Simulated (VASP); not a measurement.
TlBi, 2 atoms in the cell. It takes space group Pm-3m (No. 221, cubic). The conventional cell has a = 3.882 Å, b = 3.882 Å, c = 3.882 Å, α = 90.00°, β = 90.00°, γ = 90.00°. Within 4.4 Å of Tl (site symmetry m-3m) lie 8 Bi at 3.36 Å and 6 Tl at 3.88 Å. Bi (site symmetry m-3m) has 8 Tl at 3.36 Å and 6 Bi at 3.88 Å within 4.4 Å. 

* Program: VASP 6.6.1
* Task: single point
* Functional: LDA
* Potentials or basis: VASP PAW LDA potentials, release 64 (Tl_d, Bi_d)
* Cutoff: 500 eV
* k mesh: 7 × 7 × 7
* Occupations: fermi-dirac, width 0.1 eV
* Spin: no spin polarisation
* Dipole correction: no
* Further INCAR settings: ALGO = Normal; EDIFF = 1e-06; NBANDS = 21

Potentials or basis: VASP PAW LDA potentials, release 64 (Tl_d, Bi_d).

Run with:

```bash
$ cat potpaw_LDA.64/Tl_d/POTCAR potpaw_LDA.64/Bi_d/POTCAR > POTCAR
$ mpirun -np 1 vasp_std > vasp.out
```

Hardware: 1 thread of Intel Xeon 8481C (shared host).

Q: Estimate the wall time of this run.

A: It took 11 s on 1 thread of Intel Xeon 8481C, on a shared host, peak memory 0.15 GiB. Counts: scf iterations 10, k points 20.
